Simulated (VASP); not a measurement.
# CS2 in VASP: a series of runs, part 2 of 2

VASP 6.6.1.

## Step 3: Single point, PBE+D3(BJ)

INCAR reads:

```
SYSTEM = CS2
PREC = Accurate
ENCUT = 520
EDIFF = 1E-6
ISMEAR = -1
SIGMA = 0.05
LREAL = .FALSE.
LASPH = .TRUE.
NELM = 120
ALGO = Normal
ISIF = 2
LWAVE = .FALSE.
LCHARG = .FALSE.
GGA = PE
IVDW = 12
NBANDS = 101
GGA_COMPAT = .FALSE.
```

KPOINTS reads:

```
regular mesh
0
G
  1 1 1
  0 0 0
```

POSCAR reads:

```
CS2
1.0
   10.0000000000      0.0000000000      0.0000000000
    0.0000000000     10.0000000000      0.0000000000
    0.0000000000      0.0000000000     10.0000000000
S C
20 10
Direct
    0.1215500000      0.5870300000      0.9579600000
    0.1085800000      0.7621400000      0.7008800000
    0.7416100000      0.8738600000      0.6327000000
    0.9807000000      1.0642700000      0.6281500000
    0.8493400000      0.4021500000      1.0178500000
    0.8509500000      0.4147000000      0.7083700000
    0.4682300000     -0.1338700000     -0.1713300000
    0.6162200000      0.0040100000      0.0633500000
    0.6458700000      0.3069500000      0.4859400000
    0.8873600000      0.2855200000      0.2882200000
    0.2068600000      0.8647200000      0.1797000000
   -0.0657300000      0.8650900000      0.0208700000
    0.5141800000      0.6012200000      0.5100400000
    0.6246700000      0.6152000000      0.2157400000
    0.5073800000      0.2343900000      0.7954900000
    0.2762100000      0.3626200000      0.6244500000
    0.4880800000      0.0233600000      0.4973000000
    0.3526400000      0.2126600000      0.2920500000
    0.1757300000      0.5804100000      0.2847100000
   -0.1084800000      0.6544600000      0.3891200000
    0.1156200000      0.6740100000      0.8327100000
    0.8561600000      0.9717900000      0.6038800000
    0.8368100000      0.4087600000      0.8582100000
    0.5437800000     -0.0811400000     -0.0502800000
    0.7554000000      0.3115300000      0.3852700000
    0.0675100000      0.8863900000      0.1134200000
    0.5483000000      0.6111600000      0.3533400000
    0.3873400000      0.3031600000      0.7185400000
    0.4248100000      0.1193600000      0.3943700000
    0.0266300000      0.6178900000      0.3307800000
```

Potentials or basis: VASP PAW PBE potentials, release 64 (S, C).

Launch:

```sh
> cat potpaw_PBE.64/S/POTCAR potpaw_PBE.64/C/POTCAR > POTCAR
> mpirun -np 1 vasp_gam > vasp.out
```

OUTCAR:

```text
SYSTEM = CS2
   PREC = Accurate
   ENCUT = 520
   EDIFF = 1E-6
   ISMEAR = -1
   LREAL = .FALSE.
   LASPH = .TRUE.
   NELM = 120
   ISIF = 2
   GGA = PE
   IVDW = 12
 IVDW          = 12

 ion  position               nearest neighbor table
   1  0.122  0.587  0.958-  21 1.53
   2  0.109  0.762  0.701-  21 1.59
   3  0.742  0.874  0.633-  22 1.53
   4  0.981  0.064  0.628-  22 1.57
   5  0.849  0.402  0.018-  23 1.60
   6  0.851  0.415  0.708-  23 1.51
[... 12 lines left out ...]
  19  0.176  0.580  0.285-  30 1.60
  20  0.892  0.654  0.389-  30 1.52
  21  0.116  0.674  0.833-   1 1.53   2 1.59
  22  0.856  0.972  0.604-   3 1.53   4 1.57
  23  0.837  0.409  0.858-   6 1.51   5 1.60
  24  0.544  0.919  0.950-   7 1.52   8 1.59
  25  0.755  0.312  0.385-   9 1.49  10 1.66
  26  0.068  0.886  0.113-  11 1.56  12 1.64
  27  0.548  0.611  0.353-  14 1.57  13 1.61
  28  0.387  0.303  0.719-  16 1.57  15 1.58
  29  0.425  0.119  0.394-  17 1.54  18 1.56
  30  0.027  0.618  0.331-  20 1.52  19 1.60

  LATTYP: Found a simple cubic cell.
 ALAT       =    10.0000000000

  Lattice vectors:

 A1 = (  10.0000000000,   0.0000000000,   0.0000000000)
 A2 = (   0.0000000000,  10.0000000000,   0.0000000000)
 A3 = (   0.0000000000,   0.0000000000,  10.0000000000)

Analysis of symmetry for initial positions (statically):
=====================================================================
 Subroutine PRICEL returns:
 Original cell was already a primitive cell.

 Routine SETGRP: Setting up the symmetry group for a
 simple cubic supercell.

 Subroutine GETGRP returns: Found  1 space group operations
 (whereof  1 operations were pure point group operations)
 out of a pool of 48 trial point group operations.

The static configuration has the point symmetry C_1 .

Analysis of symmetry for dynamics (positions and initial velocities):
=====================================================================
 Subroutine PRICEL returns:
 Original cell was already a primitive cell.
[... 164 lines left out ...]
   LORBIT       =      0    0 simple, 1 ext, 2 COOP (PROOUT), +10 PAW based schemes
   GGA     = PE    functional components
   LHFCALC =     F    Hartree Fock is set to
   AEXX    =    0.0000 exact exchange contribution
   IVDW    =    12    specifies the selected vdW correction
   LEPSILON=     F    determine dielectric tensor
   LRPA    =     F    only Hartree local field effects (RPA)
 non-spin polarized calculation
  energy-cutoff  :      520.00
  volume of cell :     1000.00
 maximum number of plane-waves:     13481
 NGX is ok and might be reduce to    80

 number of electron     160.0000001 magnetization

 Free energy of the ion-electron system (eV)
  ---------------------------------------------------
  ext. energy  EPLUGINS =         0.00000000
  ---------------------------------------------------
  free energy    TOTEN  =      -163.85151157 eV

  energy without entropy =     -163.85151157  energy(sigma->0) =     -163.85151157

 E-fermi :  -0.0910     XC(G=0):  -6.3934

 val. band max:       -1.3318457261   @ k =   0.0000   0.0000   0.0000
 cond. band min:       1.1667506348   @ k =   0.0000   0.0000   0.0000
 fundamental gap:      2.4985963610
 Fermi energy:        -0.0910011912

 k-point     1 :       0.0000    0.0000    0.0000
  band No.  band energies     occupation
      1     -16.9023      2.00000
      2     -16.7991      2.00000
      3     -16.7655      2.00000
      4     -16.7493      2.00000
      5     -16.7076      2.00000
      6     -16.6530      2.00000
[... 84 lines left out ...]
     91       1.8103      0.00000
     92       1.8814      0.00000
 [bands above 92 left out]

------------------------ aborting loop because EDIFF is reached ----------------------------------------

 Edisp (eV)   -3.71434

 E8    (eV) :    -1.2609

  FORCE on cell =-STRESS in cart. coord.  units (eV):
  Direction    XX          YY          ZZ          XY          YZ          ZX
  --------------------------------------------------------------------------------------
  -------------------------------------------------------------------------------------
  Total      -4.32383     2.56104    -1.48471     2.09289    -1.29040    -2.32416
  in kB      -6.92754     4.10324    -2.37877     3.35317    -2.06745    -3.72371
  external pressure =       -1.73 kB  Pullay stress =        0.00 kB

 VOLUME and BASIS-vectors are now :
 -----------------------------------------------------------------------------
  energy-cutoff  :      520.00
  volume of cell :     1000.00
      direct lattice vectors                 reciprocal lattice vectors
    10.000000000  0.000000000  0.000000000     0.100000000  0.000000000  0.000000000
     0.000000000 10.000000000  0.000000000     0.000000000  0.100000000  0.000000000
     0.000000000  0.000000000 10.000000000     0.000000000  0.000000000  0.100000000

 POSITION                                       TOTAL-FORCE (eV/Angst)
 -----------------------------------------------------------------------------------
      1.21550      5.87030      9.57960         0.298998     -0.812930      0.820935
      1.08580      7.62140      7.00880         0.164277     -0.663683      0.936804
      7.41610      8.73860      6.32700        -0.985792     -0.940195     -0.435176
      9.80700      0.64270      6.28150        -0.352638      0.054710     -0.861822
      8.49340      4.02150      0.17850        -0.570292      0.106071     -1.744189
      8.50950      4.14700      7.08370        -0.053477      0.137949     -2.523497
[... 22 lines left out ...]
      4.24810      1.19360      3.94370        -0.843977      0.290921     -0.631350
      0.26630      6.17890      3.30780         3.348501     -0.935583     -0.598569
 -----------------------------------------------------------------------------------
    total drift:                                0.000928      0.000004     -0.000280

  FREE ENERGIE OF THE ION-ELECTRON SYSTEM (eV)
  ---------------------------------------------------
  free  energy   TOTEN  =      -167.5658534840 eV

  energy  without entropy=     -167.5658534840  energy(sigma->0) =     -167.56585348
```

It took 5.4 min on 1 thread of Intel Xeon (Emerald Rapids), shared host; peak memory 0.89 GiB.

Results:

| Item | Value |
| --- | --- |
| Free energy | -167.5659 eV |
| Pressure | -0.2 GPa |
| Largest force | 6.544 eV/Å |
| Dispersion energy per atom | -0.124 eV |

Forces on the atoms (eV/Å):
```
S    0.299 -0.813  0.821
S    0.164 -0.664  0.937
S   -0.986 -0.940 -0.435
S   -0.353  0.055 -0.862
S   -0.570  0.106 -1.744
S   -0.053  0.138 -2.523
S   -0.977 -1.124 -1.248
S   -0.622 -1.119 -0.834
S   -2.175  0.277  2.041
S   -2.591  0.532  1.978
S   -0.318  0.976  0.069
S    2.036  0.995  1.945
S   -0.103  0.391 -1.989
S   -1.120 -0.027  0.465
S   -0.980  0.722 -0.219
S    0.414 -0.196  0.764
S    0.134 -0.500  0.272
S    0.202 -0.061  0.017
S   -1.789 -0.052  0.546
S   -1.376  0.526  0.545
C    0.030  1.088 -2.155
C    1.536  1.003  1.305
C    0.560 -0.087  4.032
C    1.371  2.187  2.230
C    5.206 -1.136 -3.799
C   -1.743 -1.142 -2.036
C    0.870 -0.053  1.423
C    0.429 -0.437 -0.314
C   -0.844  0.291 -0.631
C    3.349 -0.936 -0.599
```

Caveat: the k points lie up to 0.63 Å⁻¹ apart.
